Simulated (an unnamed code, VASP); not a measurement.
# One calculation of Ta2Si, two programs

```
Ta Si
1.0
     4.66519    0.00000    0.00000
    -2.33259    4.04017    0.00000
     0.00000    0.00000    2.73141
Ta Si
2 1
Direct
  0.33333 0.66667 0.50000
  0.66667 0.33333 0.50000
  0.00000 0.00000 0.00000
```

Alike in both runs: task relaxation of cell and atoms; functional PBE; k mesh 12 × 12 × 16; occupations gaussian, width 0.1 eV; no spin polarisation.

```csv
,VASP,unnamed code
version,VASP 6.6.1,unnamed code
potentials or method,"VASP PAW PBE potentials, release 64 (Ta_pv, Si), cutoff 600 eV","scalar-relativistic, plane waves, PAW"
valence electrons in the cell,26,30
```

|  | VASP | unnamed code | unnamed code less VASP |
| --- | --- | --- | --- |
| gap on the k mesh at the Fermi level, each at its own relaxed structure (eV) | none | none | - |
| relaxed volume (Å³/atom) | 17.06 | 17.03 | -0.023 |
| relaxed cell length with the largest relative difference (Å) | 4.651 | 4.648 | -0.0024 |

A gap of «none» marks a metal or a gap that the smearing closes. VASP's potentials hold 26 valence electrons a cell and the unnamed code's 30, so a difference there can come from the potentials and not from the codes.

Spin-orbit coupling is off throughout.

Run times:

- unnamed code: 45 s of wall time on 1 thread of an Arm Neoverse V1, started by `dft run input.yaml --threads 1 --pin off --max-ram 2048MiB --backend cpu --events-out ev --progress --plain --runs-dir out`.

Each run was timed once on a host shared with other jobs, which can slow it. The unnamed code's time covers its whole relaxation, of 4 steps. The unnamed code was a development build. These times show the scale of the cost.
